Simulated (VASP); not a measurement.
# Sn2As3 (P4/mbm) in VASP: notebook

Runs on Sn2As3. Level: PBE. Tasks: single point.

Everything below comes from runs of VASP 6.6.1. Logs are shortened: lines on timing, memory, paths and dates and some standing lists are left out, and cuts for length are marked.

**1. The cell of the first run**

The structure is tetragonal, space group P4/mbm (No. 127). Conventional cell: a = 7.983 Å, b = 7.983 Å, c = 3.670 Å, α = 90.00°, β = 90.00°, γ = 90.00°. Within 3.8 Å of Sn (site symmetry m2m) lie 8 As at 2.91 to 3.03 Å and 3 Sn at 3.67 to 3.75 Å. As (site symmetry 4/m) has 4 Sn at 2.98 Å and 10 As at 3.61 to 3.67 Å within 3.9 Å. As (site symmetry m2m) has 6 Sn at 2.91 to 3.03 Å and 7 As at 3.02 to 3.67 Å within 3.8 Å.

**2. Single point, PBE**

INCAR

```
  ALGO = Normal
  EDIFF = 1E-6
  ENCUT = 520
  GGA = PE
  ISIF = 2
  ISMEAR = 0
  LASPH = True
  LCHARG = True
  LELF = True
  LREAL = False
  LVHAR = True
  LWAVE = False
  NBANDS = 54
  NELM = 80
  PREC = Accurate
  SIGMA = 0.1
```

KPOINTS

```
k-points
0
Gamma
  2 2 4
```

POSCAR

```
Sn2As3
1.0
    7.9834431081      0.0000000000      0.0000000000
    0.0000000000      7.9834431081      0.0000000000
    0.0000000000      0.0000000000      3.6697632796
Sn As
4 6
Direct
    0.3339955391      0.8339955391      0.0000000000
    0.1660044609      0.3339955391      0.0000000000
    0.6660044609      0.1660044609      0.0000000000
    0.8339955391      0.6660044609      0.0000000000
    0.0000000000      0.0000000000      0.0000000000
    0.5000000000      0.5000000000      0.0000000000
    0.1336430996      0.6336430996      0.5000000000
    0.3663569004      0.1336430996      0.5000000000
    0.8663569004      0.3663569004      0.5000000000
    0.6336430996      0.8663569004      0.5000000000
```

Potentials or basis: VASP PAW PBE potentials, release 64 (Sn_d, As).

On the command line:

```
cat potpaw_PBE.64/Sn_d/POTCAR potpaw_PBE.64/As/POTCAR > POTCAR
mpirun -np 1 vasp_std > vasp.out
```

OUTCAR:

```text
EDIFF = 1E-6
   ENCUT = 520
   GGA = PE
   ISIF = 2
   ISMEAR = 0
   LASPH = True
   LREAL = False
   NELM = 80
   PREC = Accurate

 ion  position               nearest neighbor table
   1  0.334  0.834  0.000-   7 2.91   7 2.91   5 2.98   6 2.98  10 3.03   8 3.03   8 3.03  10 3.03
                             3 3.75
   2  0.166  0.334  0.000-   8 2.91   8 2.91   5 2.98   6 2.98   9 3.03   7 3.03   7 3.03   9 3.03
                             4 3.75
   3  0.666  0.166  0.000-   9 2.91   9 2.91   5 2.98   6 2.98  10 3.03   8 3.03   8 3.03  10 3.03
                             1 3.75
   4  0.834  0.666  0.000-  10 2.91  10 2.91   5 2.98   6 2.98   7 3.03   7 3.03   9 3.03   9 3.03
                             2 3.75
   5  0.000  0.000  0.000-   1 2.98   2 2.98   3 2.98   4 2.98
   6  0.500  0.500  0.000-   1 2.98   2 2.98   3 2.98   4 2.98
   7  0.134  0.634  0.500-   1 2.91   1 2.91   4 3.03   2 3.03   2 3.03   4 3.03
   8  0.366  0.134  0.500-   2 2.91   2 2.91   3 3.03   1 3.03   1 3.03   3 3.03
   9  0.866  0.366  0.500-   3 2.91   3 2.91   4 3.03   2 3.03   2 3.03   4 3.03
  10  0.634  0.866  0.500-   4 2.91   4 2.91   1 3.03   1 3.03   3 3.03   3 3.03

  LATTYP: Found a simple tetragonal cell.
 ALAT       =     7.9834431081
 C/A-ratio  =     0.4596717519

  Lattice vectors:

 A1 = (   7.9834431081,   0.0000000000,   0.0000000000)
 A2 = (   0.0000000000,   7.9834431081,   0.0000000000)
 A3 = (   0.0000000000,   0.0000000000,   3.6697632796)

Analysis of symmetry for initial positions (statically):
=====================================================================
 Subroutine PRICEL returns:
 Original cell was already a primitive cell.

 Routine SETGRP: Setting up the symmetry group for a
 simple tetragonal supercell.

 Subroutine GETGRP returns: Found 16 space group operations
 (whereof  8 operations were pure point group operations)
 out of a pool of 16 trial point group operations.

The static configuration has the point symmetry C_4h.
 The point group associated with its full space group is D_4h.

Analysis of symmetry for dynamics (positions and initial velocities):
=====================================================================
 Subroutine PRICEL returns:
 Original cell was already a primitive cell.

 Routine SETGRP: Setting up the symmetry group for a
 simple tetragonal supercell.

 Subroutine GETGRP returns: Found 16 space group operations
 (whereof  8 operations were pure point group operations)
 out of a pool of 16 trial point group operations.

The dynamic configuration has the point symmetry C_4h.
 The point group associated with its full space group is D_4h.

 Subroutine INISYM returns: Found 16 space group operations
 (whereof  8 operations are pure point group operations),
 and found     1 'primitive' translations

----------------------------------------------------------------------------------------

                                     Primitive cell

  volume of cell :     233.8937

  direct lattice vectors                    reciprocal lattice vectors
     7.983443108  0.000000000  0.000000000     0.125259238  0.000000000  0.000000000
     0.000000000  7.983443108  0.000000000     0.000000000  0.125259238  0.000000000
     0.000000000  0.000000000  3.669763280     0.000000000  0.000000000  0.272497140

  length of vectors
     7.983443108  7.983443108  3.669763280     0.125259238  0.125259238  0.272497140

  position of ions in fractional coordinates (direct lattice)
     0.333995539  0.833995539  0.000000000
     0.166004461  0.333995539  0.000000000
     0.666004461  0.166004461  0.000000000
     0.833995539  0.666004461  0.000000000
     0.000000000  0.000000000  0.000000000
     0.500000000  0.500000000  0.000000000
     0.133643100  0.633643100  0.500000000
     0.366356900  0.133643100  0.500000000
     0.866356900  0.366356900  0.500000000
     0.633643100  0.866356900  0.500000000

  ion indices of the primitive-cell ions
   primitive index   ion index
                 1           1
                 2           2
                 3           3
                 4           4
                 5           5
                 6           6
                 7           7
                 8           8
                 9           9
                10          10

----------------------------------------------------------------------------------------

 KPOINTS: k-points

Automatic generation of k-mesh.
 Grid dimensions read from file:
 generate k-points for:    2    2    4

 Generating k-lattice:

  Cartesian coordinates                     Fractional coordinates (reciprocal lattice)
     0.062629619  0.000000000  0.000000000     0.500000000  0.000000000  0.000000000
     0.000000000  0.062629619  0.000000000     0.000000000  0.500000000  0.000000000
     0.000000000  0.000000000  0.068124285     0.000000000  0.000000000  0.250000000

  Length of vectors
     0.062629619  0.062629619  0.068124285

  Shift w.r.t. Gamma in fractional coordinates (k-lattice)
     0.000000000  0.000000000  0.000000000

 Subroutine IBZKPT returns following result:
 ===========================================

 Found      9 irreducible k-points:

 Following reciprocal coordinates:
            Coordinates               Weight
  0.000000  0.000000  0.000000      1.000000
  0.500000  0.000000  0.000000      2.000000
  0.500000  0.500000  0.000000      1.000000
  0.000000  0.000000  0.250000      2.000000
  0.500000  0.000000  0.250000      4.000000
  0.500000  0.500000  0.250000      2.000000
  0.000000  0.000000  0.500000      1.000000
  0.500000  0.000000  0.500000      2.000000
  0.500000  0.500000  0.500000      1.000000
   k-points           NKPTS =      9   k-points in BZ     NKDIM =      9   number of bands    NBANDS=     54
   number of dos      NEDOS =    301   number of ions     NIONS =     10
   total plane-waves  NPLWV = 100800
   dimension x,y,z NGX =    60 NGY =   60 NGZ =   28
   dimension x,y,z NGXF=   120 NGYF=  120 NGZF=   56
   ions per type =               4   6
   NGX,Y,Z   is equivalent  to a cutoff of  12.49, 12.49, 12.68 a.u.
   NGXF,Y,Z  is equivalent  to a cutoff of  24.99, 24.99, 25.37 a.u.
 SYSTEM =  unknown system
   PREC   = accura    normal or accurate (medium, high low for compatibility)
   ISTART =      0    job   : 0-new  1-cont  2-samecut
   ICHARG =      2    charge: 1-file 2-atom 10-const
   ISPIN  =      1    spin polarized calculation?
   LNONCOLLINEAR =      F non collinear calculations
   LSORBIT =      F    spin-orbit coupling
   LASPH  =      T    aspherical Exc in radial PAW
   ENCUT  =  520.0 eV  38.22 Ry    6.18 a.u.  14.84 14.84  6.82*2*pi/ulx,y,z
   NELM   =     80;   NELMIN=  2; NELMDL= -5     # of ELM steps
   EDIFF  = 0.1E-05   stopping-criterion for ELM
   LREAL  =      F    real-space projection
   EDIFFG = 0.1E-04   stopping-criterion for IOM
   NSW    =      0    number of steps for IOM
   IBRION =     -1    ionic relax: 0-MD 1-quasi-New 2-CG
   NFREE  =      0    steps in history (QN), initial steepest desc. (CG)
   ISIF   =      2    stress and relaxation
   ISYM   =      2    0-nonsym 1-usesym 2-fastsym
   POTIM  = 0.5000    time-step for ionic-motion
   TEBEG  =    0.0;   TEEND  =   0.0 temperature during run
   PSTRESS=    0.0 pullay stress
   NELECT =      86.0000    total number of electrons
   NUPDOWN=      -1.0000    fix difference up-down
   EMIN   =  10.00;   EMAX   =-10.00  energy-range for DOS
   EFERMI =   0.00;   METHOD = LEGACY
   ISMEAR =     0;   SIGMA  =   0.10  broadening in eV -4-tet -1-fermi 0-gaus
   EFERMI_NEDOS =   21; number of points for ismear=-14 and -15
   IALGO  =     38    algorithm
   IMIX   =      4    mixing-type and parameters
     AMIX     =   0.40;   BMIX     =  1.00
     AMIX_MAG =   1.60;   BMIX_MAG =  1.00
  volume/ion in A,a.u.               =      23.39       157.84
  Fermi-wavevector in a.u.,A,eV,Ry     =   1.172829  2.216326 18.715202  1.375529
  Thomas-Fermi vector in A             =   2.309252
   LORBIT       =      0    0 simple, 1 ext, 2 COOP (PROOUT), +10 PAW based schemes
   GGA     = PE    functional components
   LHFCALC =     F    Hartree Fock is set to
   AEXX    =    0.0000 exact exchange contribution
   IVDW    =     0    specifies the selected vdW correction
   LEPSILON=     F    determine dielectric tensor
   LRPA    =     F    only Hartree local field effects (RPA)
 non-spin polarized calculation
 Gauss-broadening in eV      SIGMA  =   0.10
  energy-cutoff  :      520.00
  volume of cell :      233.89
 maximum number of plane-waves:      6332
 NGX is ok and might be reduce to    60

 number of electron      86.0000030 magnetization

 Free energy of the ion-electron system (eV)
  ---------------------------------------------------
  ext. energy  EPLUGINS =         0.00000000
  ---------------------------------------------------
  free energy    TOTEN  =       -40.36335266 eV

  energy without entropy =      -40.33517487  energy(sigma->0) =      -40.34926376

 E-fermi :   6.3818     XC(G=0): -10.2904

 val. band max:        6.3505489997   @ k =   0.5000   0.0000   0.5000
 cond. band min:       6.4222008816   @ k =   0.0000   0.0000   0.2500
 fundamental gap:      0.0716518818
 Fermi energy:         6.3817910709

 k-point     1 :       0.0000    0.0000    0.0000
  band No.  band energies     occupation
      1     -15.0442      2.00000
      2     -15.0340      2.00000
      3     -15.0326      2.00000
      4     -15.0326      2.00000
      5     -15.0107      2.00000
      6     -15.0025      2.00000
[... 46 lines left out ...]
     53      10.3138      0.00000
     54      10.3138      0.00000

 k-point     2 :       0.5000    0.0000    0.0000
  band No.  band energies     occupation
      1     -15.0398      2.00000
      2     -15.0398      2.00000
      3     -15.0321      2.00000
      4     -15.0321      2.00000
      5     -15.0072      2.00000
      6     -15.0072      2.00000
[... 391 lines left out ...]
 k-point     9 :       0.5000    0.5000    0.5000
  band No.  band energies     occupation
      1     -15.0443      2.00000
      2     -15.0443      2.00000
      3     -15.0273      2.00000
      4     -15.0273      2.00000
      5     -14.9986      2.00000
      6     -14.9986      2.00000
[... 46 lines left out ...]
     53      11.2942      0.00000
     54      11.2948      0.00000

------------------------ aborting loop because EDIFF is reached ----------------------------------------

  FORCE on cell =-STRESS in cart. coord.  units (eV):
  Direction    XX          YY          ZZ          XY          YZ          ZX
  --------------------------------------------------------------------------------------
  -------------------------------------------------------------------------------------
  Total        0.0647019      0.0647019      0.2467225      0.0000000     -0.0000000      0.0000000
  in kB        0.4432094      0.4432094      1.6900549      0.0000000     -0.0000000      0.0000000
  external PRESSURE =       0.8588246 kB  Pullay stress =       0.0000000 kB

 VOLUME and BASIS-vectors are now :
 -----------------------------------------------------------------------------
  energy-cutoff  :      520.00
  volume of cell :      233.89
      direct lattice vectors                 reciprocal lattice vectors
     7.983443108  0.000000000  0.000000000     0.125259238  0.000000000  0.000000000
     0.000000000  7.983443108  0.000000000     0.000000000  0.125259238  0.000000000
     0.000000000  0.000000000  3.669763280     0.000000000  0.000000000  0.272497140

 POSITION                                       TOTAL-FORCE (eV/Angst)
 -----------------------------------------------------------------------------------
      2.66643      6.65816      0.00000         0.020562      0.020562      0.000000
      1.32529      2.66643      0.00000        -0.020562      0.020562     -0.000000
      5.31701      1.32529      0.00000        -0.020562     -0.020562     -0.000000
      6.65816      5.31701      0.00000         0.020562     -0.020562      0.000000
      0.00000      0.00000      0.00000         0.000000      0.000000     -0.000000
      3.99172      3.99172      0.00000         0.000000      0.000000     -0.000000
      1.06693      5.05865      1.83488        -0.006423     -0.006423     -0.000000
      2.92479      1.06693      1.83488         0.006423     -0.006423     -0.000000
      6.91651      2.92479      1.83488         0.006423      0.006423      0.000000
      5.05865      6.91651      1.83488        -0.006423      0.006423      0.000000
 -----------------------------------------------------------------------------------
    total drift:                                0.000000      0.000000      0.000000

  FREE ENERGIE OF THE ION-ELECTRON SYSTEM (eV)
  ---------------------------------------------------
  free  energy   TOTEN  =       -40.3633526612 eV

  energy  without entropy=      -40.3351748660  energy(sigma->0) =      -40.34926376
```

Run time: 58 s. Hardware: 1 thread of Intel Xeon 6975P-C (Granite Rapids), shared host; peak memory 0.33 GiB.

What came out:

```yaml
Free_energy: -40.3634 eV
Pressure: 0.1 GPa
Largest_force: 0.029 eV/Å
Band_gap_on_the_k_mesh: zero (bands 43 and 44 overlap by 2.25 eV)
```

Forces in eV/Å, atoms in the order of the input:
```
Sn   0.021  0.021  0.000
Sn  -0.021  0.021  0.000
Sn  -0.021 -0.021  0.000
Sn   0.021 -0.021  0.000
As   0.000  0.000  0.000
As   0.000  0.000  0.000
As  -0.006 -0.006  0.000
As   0.006 -0.006  0.000
As   0.006  0.006  0.000
As  -0.006  0.006  0.000
```

Stress tensor (GPa, compression positive):
```
0.04 0.00 0.00
0.00 0.04 0.00
0.00 0.00 0.17
```

Levels at points of the mesh, in eV from the Fermi level:
```tsv
k point	band 38	band 39	band 40	band 41	band 42	band 43	band 44	band 45	band 46	band 47
(0.00, 0.00, 0.00)	-1.32	-0.28	-0.28	-0.20	0.21	0.21	0.22	0.98	1.57	1.64
(0.50, 0.00, 0.00)	-1.24	-0.29	-0.29	0.38	0.38	1.10	1.10	1.30	1.30	1.36
(0.50, 0.50, 0.00)	-0.99	-0.27	-0.27	1.11	1.11	1.17	1.17	1.64	1.64	1.73
(0.00, 0.00, 0.50)	-3.32	-1.12	-0.53	-0.53	-0.25	0.07	0.30	0.30	0.70	0.70
(0.50, 0.00, 0.50)	-2.04	-1.90	-1.90	-1.38	-1.38	-1.06	-1.06	-0.03	-0.03	0.22
(0.50, 0.50, 0.50)	-2.88	-2.87	-2.87	-1.47	-1.47	-1.08	-1.08	0.31	0.31	0.68
```

Caveat: the k points lie up to 0.43 Å⁻¹ apart, too coarse for converged energies and pressures of a metal; spin-orbit coupling is left out, which moves the levels of the heavy elements.

**3. Single point, PBE**

This run uses another cell than the first one, of 26.85 Å³/atom.

INCAR

```
SYSTEM = Sn2As3
PREC = Accurate
ENCUT = 520
EDIFF = 1E-6
ISMEAR = 0
SIGMA = 0.1
LREAL = .FALSE.
LASPH = .TRUE.
NELM = 60
ALGO = Normal
ISIF = 2
LWAVE = .FALSE.
LCHARG = .TRUE.
GGA = PE
LELF = .TRUE.
LVHAR = .TRUE.
NBANDS = 54
```

KPOINTS

```
Automatic mesh
0
G
  2 2 4
  0 0 0
```

POSCAR

```
Sn2As3
1.0
    8.1147813078      0.0000000000      0.0000000000
    0.0000000000      8.1147813078      0.0000000000
    0.0000000000      0.0000000000      4.0767141908
Sn As
4 6
Direct
    0.3800000000      0.8800000000      0.0000000000
    0.1200000000      0.3800000000      0.0000000000
    0.6200000000      0.1200000000      0.0000000000
    0.8800000000      0.6200000000      0.0000000000
    0.0000000000      0.0000000000      0.0000000000
    0.5000000000      0.5000000000      0.0000000000
    0.1800000000      0.6800000000      0.5000000000
    0.3200000000      0.1800000000      0.5000000000
    0.8200000000      0.3200000000      0.5000000000
    0.6800000000      0.8200000000      0.5000000000
```

Potentials or basis: VASP PAW PBE potentials, release 64 (Sn_d, As).

On the command line:

```
cat potpaw_PBE.64/Sn_d/POTCAR potpaw_PBE.64/As/POTCAR > POTCAR
mpirun -np 1 vasp_std > vasp.out
```

It took 73 s on 1 thread of Intel Xeon 6975P-C (Granite Rapids), shared host; peak memory 0.37 GiB.

Results (log left out):

* Free energy: -38.2035 eV
* Pressure: -5.0 GPa
* Largest force: 1.978 eV/Å
* Band gap on the k mesh: zero (bands 43 and 44 overlap by 1.42 eV)

Forces in eV/Å, atoms in the order of the input:
```
Sn  -1.399 -1.399  0.000
Sn   1.399 -1.399  0.000
Sn   1.399  1.399  0.000
Sn  -1.399  1.399  0.000
As   0.000  0.000  0.000
As   0.000  0.000  0.000
As   0.117  0.117  0.000
As  -0.117  0.117  0.000
As  -0.117 -0.117  0.000
As   0.117 -0.117  0.000
```

Stress tensor (GPa, compression positive):
```
-4.16  0.00  0.00
 0.00 -4.16  0.00
 0.00  0.00 -6.71
```

Levels at points of the mesh, in eV from the Fermi level:
| k point | band 40 | band 41 | band 42 | band 43 | band 44 | band 45 | band 46 | band 47 | band 48 | band 49 |
| --- | --- | --- | --- | --- | --- | --- | --- | --- | --- | --- |
| (0.00, 0.00, 0.00) | -0.55 | -0.55 | -0.43 | -0.13 | -0.13 | 0.06 | 0.84 | 1.27 | 1.27 | 1.35 |
| (0.50, 0.00, 0.00) | -0.30 | -0.01 | -0.01 | 0.38 | 0.38 | 0.48 | 0.48 | 0.99 | 0.99 | 1.84 |
| (0.50, 0.50, 0.00) | -1.09 | 0.05 | 0.05 | 0.21 | 0.21 | 0.91 | 0.91 | 1.39 | 1.39 | 2.19 |
| (0.00, 0.00, 0.50) | -0.93 | -0.16 | -0.16 | -0.05 | -0.05 | 0.14 | 0.57 | 0.57 | 1.23 | 1.43 |
| (0.50, 0.00, 0.50) | -1.45 | -0.99 | -0.99 | -0.46 | -0.46 | 0.12 | 0.12 | 0.40 | 0.40 | 0.92 |
| (0.50, 0.50, 0.50) | -2.33 | -1.40 | -1.40 | -1.03 | -1.03 | 0.37 | 0.37 | 0.48 | 0.48 | 2.25 |

Caveat: the k points lie up to 0.39 Å⁻¹ apart, too coarse for converged energies and pressures of a metal; spin-orbit coupling is left out, which moves the levels of the heavy elements; forces of over 1 eV/Å act on the atoms, so gaps and moduli don't describe the material at rest.

(Continued in part 2 of 2.)

The gap in the log of VASP goes by the Fermi energy; the results here count the filled bands.